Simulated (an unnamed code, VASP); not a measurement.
## C5N in VASP and in the unnamed code

```
C N
1.0
     3.64732    0.00000    0.00000
    -1.66588    3.93102    0.00000
     0.00000    0.00000   23.13096
C N
10 2
Direct
  0.50018 0.33339 0.17293
  0.49982 0.66661 0.17293
  0.50018 0.83339 0.22621
  0.49982 0.16661 0.22621
  0.50002 0.33532 0.27947
  0.49998 0.66468 0.27947
  0.50013 0.83665 0.33297
  0.49987 0.16335 0.33297
  0.49976 0.35443 0.38178
  0.50024 0.64557 0.38178
  0.99976 0.85443 0.52012
  0.99976 0.85443 0.56768
```

Alike in both runs: task single point; functional PBE; dispersion D3(BJ); k mesh 8 × 7 × 1; occupations gaussian, width 0.05 eV; no spin polarisation.

|  | VASP | unnamed code |
| --- | --- | --- |
| version | VASP 6.6.1 | unnamed code |
| potentials or method | VASP PAW PBE potentials, release 64 (C, N) | scalar-relativistic, plane waves, PAW |
| plane-wave cutoff (eV) | 520 | 420 |
| valence electrons in the cell | 50 | 50 |

The unnamed code gave:

* gap on the k mesh at the Fermi level (eV): none
* rms of the force components (eV/Å): 1.631

**Question.** What did VASP give for the same quantities?

**Answer.** gap on the k mesh at the Fermi level (eV): none; rms of the force components (eV/Å): 1.699.

Atom by atom the forces differ by 0.424 eV/Å (rms over components). A gap of «none» marks a metal or a gap that the smearing closes.

Noted on VASP's run: the standard files for N, O and F lose accuracy on very short bonds.

Run times:

- unnamed code: 22 s of wall time on 1 thread of an Intel Xeon Platinum 8488C (Sapphire Rapids), started by `dft run input.yaml --threads 1 --pin off --max-ram 3072MiB --backend cpu --events-out ev --progress --plain --runs-dir out`.

Each run was timed once on a shared host, so it is rough. A time includes anything else that the run computed. The unnamed code was a development build.
